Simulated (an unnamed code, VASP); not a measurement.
## One calculation of BeH2O2, two programs

POSCAR

```
BeH2O2
1.0
    4.5184373449      0.0000000000      0.0000000000
    0.0000000000      4.6100299848      0.0000000000
    0.0000000000      0.0000000000      7.0148600248
Be H O
4 8 8
Direct
    0.0364798067      0.7002019792      0.6260597783
    0.4635201933      0.2997980208      0.1260597783
    0.5364798067      0.7997980208      0.3739402217
    0.9635201933      0.2002019792      0.8739402217
    0.2726927173      0.0931750884      0.5686851651
    0.2273072827      0.9068249116      0.0686851651
    0.7726927173      0.4068249116      0.4313148349
    0.7273072827      0.5931750884      0.9313148349
    0.3531494969      0.4245371716      0.7819456212
    0.1468505031      0.5754628284      0.2819456212
    0.8531494969      0.0754628284      0.2180543788
    0.6468505031      0.9245371716      0.7180543788
    0.1824436033      0.1102862825      0.0495002097
    0.3175563967      0.8897137175      0.5495002097
    0.6824436033      0.3897137175      0.9504997903
    0.8175563967      0.6102862825      0.4504997903
    0.1557047981      0.4080398226      0.7286911842
    0.3442952019      0.5919601774      0.2286911842
    0.6557047981      0.0919601774      0.2713088158
    0.8442952019      0.9080398226      0.7713088158
```

INCAR.step1

```
PREC = Accurate
ENCUT = 520
ISMEAR = -1
SIGMA = 0.02
LREAL = Auto
LASPH = T
NELM = 100
NBANDS = 48
GGA = PE
ALGO = Normal
EDIFF = 1E-4
LWAVE = T
LCHARG = F
```

Contents of INCAR.step2:

```
PREC = Accurate
ENCUT = 520
EDIFF = 1E-8
ISMEAR = -1
SIGMA = 0.02
LREAL = Auto
LASPH = T
NELM = 100
ALGO = Normal
ISIF = 2
LWAVE = F
LCHARG = F
METAGGA = R2SCAN
LMIXTAU = T
LEFG = T
NBANDS = 48
ISTART = 1
```

File KPOINTS:

```
Automatic mesh
0
Gamma
  5 5 3
```

Input for the unnamed code:

```yaml
crystal:
  lattice:
    - [4.5184373449, 0.0, 0.0]
    - [0.0, 4.6100299848, 0.0]
    - [0.0, 0.0, 7.0148600248]
  atoms:
    - { symbol: Be, position: [0.0364798067, 0.7002019792, 0.6260597783] }
    - { symbol: Be, position: [0.4635201933, 0.2997980208, 0.1260597783] }
    - { symbol: Be, position: [0.5364798067, 0.7997980208, 0.3739402217] }
    - { symbol: Be, position: [0.9635201933, 0.2002019792, 0.8739402217] }
    - { symbol: H, position: [0.2726927173, 0.0931750884, 0.5686851651] }
    - { symbol: H, position: [0.2273072827, 0.9068249116, 0.0686851651] }
    - { symbol: H, position: [0.7726927173, 0.4068249116, 0.4313148349] }
    - { symbol: H, position: [0.7273072827, 0.5931750884, 0.9313148349] }
    - { symbol: H, position: [0.3531494969, 0.4245371716, 0.7819456212] }
    - { symbol: H, position: [0.1468505031, 0.5754628284, 0.2819456212] }
    - { symbol: H, position: [0.8531494969, 0.0754628284, 0.2180543788] }
    - { symbol: H, position: [0.6468505031, 0.9245371716, 0.7180543788] }
    - { symbol: O, position: [0.1824436033, 0.1102862825, 0.0495002097] }
    - { symbol: O, position: [0.3175563967, 0.8897137175, 0.5495002097] }
    - { symbol: O, position: [0.6824436033, 0.3897137175, 0.9504997903] }
    - { symbol: O, position: [0.8175563967, 0.6102862825, 0.4504997903] }
    - { symbol: O, position: [0.1557047981, 0.4080398226, 0.7286911842] }
    - { symbol: O, position: [0.3442952019, 0.5919601774, 0.2286911842] }
    - { symbol: O, position: [0.6557047981, 0.0919601774, 0.2713088158] }
    - { symbol: O, position: [0.8442952019, 0.9080398226, 0.7713088158] }
kpoints:
  mp_grid: { grid: [5, 5, 3] }
scf:
  occupations: { method: fermi_dirac, width: 0.02 }
hamiltonian:
  xc: r2scan
  pseudopotentials: { kind: paw }
output:
  forces: true
  stress: true
  populations: true
  efg:
    quadrupole_moments_barn: { Be: 0.05288, H: 0.00285783, O: -0.02558 }
    contact_densities: true
  write_density: true
  write_potential: true
  elf: true
  volumetric_format: npy
```

Change from the starting cell: volume scaled by 0.99.

Alike in both runs: task electric field gradients; functional r2SCAN; k mesh 5 × 5 × 3; occupations fermi-dirac, width 0.02 eV; no spin polarisation.

|  | VASP | unnamed code |
| --- | --- | --- |
| version | VASP 6.6.1 | unnamed code |
| potentials or method | VASP PAW PBE potentials, release 64 (Be, H, O) | plane-wave PAW, scalar-relativistic |
| plane-wave cutoff (eV) | 520 | 500 |
| valence electrons in the cell | 64 | 64 |

VASP gave:

* gap on the k mesh at the Fermi level (eV): 6.15
* pressure (GPa): 0.8
* traceless stress, the component that is largest in VASP (GPa): -1.15
* rms of the force components (eV/Å): 0.136
* size of Vzz on the site where it differs most (V/Å²): 106.4

**Question.** Estimate the unnamed code's values.

**Answer.** gap on the k mesh at the Fermi level (eV): 6.18; pressure (GPa): 0.5; traceless stress, the component that is largest in VASP (GPa): -0.74; rms of the force components (eV/Å): 0.067; size of Vzz on the site where it differs most (V/Å²): 109.1.

VASP's potentials were made for PBE, not for r2SCAN. Atom by atom the forces differ by 0.070 eV/Å (rms over components).

Cost of the runs:

- unnamed code: 34 s of wall time on 1 thread of an Arm Neoverse V2, started by `dft run input.yaml --threads 1 --pin off --max-ram 3072MiB --backend cpu --events-out ev --progress --plain --runs-dir out`.

Each run was timed once on a host shared with other jobs, which can slow it. A run may also have computed things that aren't shown. The unnamed code was a development build.
